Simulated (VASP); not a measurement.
## In3Se: single point with PBEsol

Crystal: In3Se.

```xyz
4
Lattice="4.9317 0.0725 0.1000 0.0725 4.7991 -0.0126 0.1000 -0.0126 4.6307" Properties=species:S:1:pos:R:3 pbc="T T T"
In    4.9249    2.3524    2.3040
In    2.4740    0.0606    2.5177
In    2.5486    2.5482    4.6388
Se    0.1388    0.0233    4.5492
```

| Quantity | Value |
| --- | --- |
| Program | VASP 6.6.1 |
| Task | single point |
| Functional | PBEsol |
| Potentials or basis | VASP PAW PBE potentials, release 64 (In_d, Se) |
| Cutoff | 520 eV |
| k mesh | 3 × 4 × 4 |
| Occupations | fermi-dirac, width 0.1 eV |
| Spin | no spin polarisation |
| Dipole correction | no |
| Further INCAR settings | ALGO = Normal; EDIFF = 1e-07; NBANDS = 30 |

```json
{
 "Pressure": "-2.0 GPa",
 "Largest force": "0.251 eV/Å"
}
```

Forces on the atoms (eV/Å):
```
In   0.063  0.030 -0.028
In  -0.001  0.023 -0.205
In  -0.035 -0.046  0.244
Se  -0.027 -0.007 -0.011
```

Stress tensor (GPa, compression positive):
```
-2.37 -0.11 -0.33
-0.11 -1.69 -0.19
-0.33 -0.19 -1.93
```

Levels at points of the mesh, in eV from the Fermi level:
| k point | band 19 | band 20 | band 21 | band 22 | band 23 | band 24 | band 25 | band 26 |
| --- | --- | --- | --- | --- | --- | --- | --- | --- |
| (0.00, 0.00, 0.00) | -3.43 | -3.23 | -2.37 | -1.92 | 0.77 | 1.06 | 1.44 | 3.86 |
| (0.00, 0.50, 0.00) | -2.81 | -2.34 | -1.87 | -0.96 | -0.34 | 0.17 | 1.21 | 3.45 |
| (0.00, 0.00, 0.50) | -2.77 | -2.48 | -1.79 | -1.19 | -0.20 | 0.03 | 1.10 | 3.19 |
| (0.00, 0.50, 0.50) | -5.54 | -2.25 | -1.36 | -1.02 | -0.74 | 0.84 | 1.43 | 1.61 |

Run time: 41 s on 1 thread of Intel(R) Xeon(R) 6975P-C (Granite Rapids) (shared host), peak memory 0.25 GiB.

Caveat: the k points lie up to 0.43 Å⁻¹ apart; the PAW data sets were made with another functional, which shifts forces and pressure a little; spin-orbit coupling is left out, which moves the levels of the heavy elements.
